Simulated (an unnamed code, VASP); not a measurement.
One calculation of Mg2ZnO3, two programs

```
Mg Zn O
1.0
    -1.63721    1.63721    6.85765
     1.63721   -1.63721    6.85765
     1.63721    1.63721   -6.85765
Mg Zn O
2 1 3
Direct
  0.66630 0.66630 0.00000
  0.33370 0.33370 0.00000
  0.00000 0.00000 0.00000
  0.58452 0.08452 0.50000
  0.25000 0.75000 0.50000
  0.91548 0.41548 0.50000
```

Alike in both runs: functional PBE; k mesh 12 × 12 × 12; occupations gaussian, width 0.02 eV; no spin polarisation.

The unnamed code relaxed the structure, and its values are those at the end. VASP's run is a single point on that final structure, the one shown.

|  | VASP | unnamed code |
| --- | --- | --- |
| version | VASP 6.6.1 | unnamed code |
| potentials or method | VASP PAW PBE potentials, release 64 (Mg, Zn, O), cutoff 520 eV | scalar-relativistic, plane waves, PAW |
| valence electrons in the cell | 34 | 50 |

|  | VASP | unnamed code | unnamed code less VASP |
| --- | --- | --- | --- |
| gap on the k mesh at the Fermi level (eV) | 2.23 | 2.24 | +0.016 |
| least direct gap on the mesh (eV) | 2.23 | 2.24 | +0.016 |
| pressure (GPa) | 0.0 | 0.0 | -0.03 |
| rms of the force components (eV/Å) | 0.024 | 0.001 | -0.0236 |

VASP's potentials hold 34 valence electrons a cell and the unnamed code's 50, so a difference there can come from the potentials and not from the codes.

Time and hardware:

|  | unnamed code | VASP |
| --- | --- | --- |
| wall time | 169 s | not given |
| run on | 1 thread | 1 core |
| processor | Intel Xeon 6975P-C (Granite Rapids) | AMD EPYC 9R45 (Zen 5) |
| launch command | `dft run input.yaml --threads 1 --pin off --max-ram 2560MiB --backend cpu --events-out ev --progress --plain --runs-dir out` | `mpirun -np 1 vasp_std > vasp.out` |

Each time is that of a single run on a host shared with other jobs, which can slow it. The unnamed code's time covers its whole relaxation, of 8 steps. The unnamed code was a development build. These times show the scale of the cost.
